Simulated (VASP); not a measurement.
**LiF: single point with r2SCAN**

LiF:

```
Li F
1.0
     0.00000    1.99490    1.99490
     1.99490    0.00000    1.99490
     1.99490    1.99490    0.00000
Li F
1 1
Direct
  0.00000 0.00000 0.00000
  0.50000 0.50000 0.50000
```

```json
{
  "Program": "VASP 6.6.1",
  "Task": "single point",
  "Functional": "r2SCAN",
  "Potentials or basis": "VASP PAW PBE potentials, release 64 (Li_sv, F)",
  "Cutoff": "830 eV",
  "k mesh": "14 × 14 × 14",
  "Occupations": "fermi-dirac, width 0.05 eV",
  "Spin": "no spin polarisation"
}
```

The pressure is -0.3 GPa and the band gap on the k mesh is 10.54 eV.

Levels at points of the mesh, in eV from the valence-band top:
```tsv
k point	band 3	band 4	band 5	band 6	band 7	band 8
(0.00, 0.00, 0.00)	0.00	0.00	0.00	10.54	25.79	25.79
(0.50, 0.00, 0.00)	-2.58	-0.25	-0.25	12.00	18.49	20.67
(0.50, 0.50, 0.00)	-3.13	-1.05	-1.05	16.35	17.60	19.47
```

Run time: 2.8 min on 1 thread of Intel Xeon 8481C, on a shared host, peak memory 0.18 GiB.

Caveat: the PAW data sets were made with another functional, which shifts forces and pressure a little. A k mesh can miss the band edges.
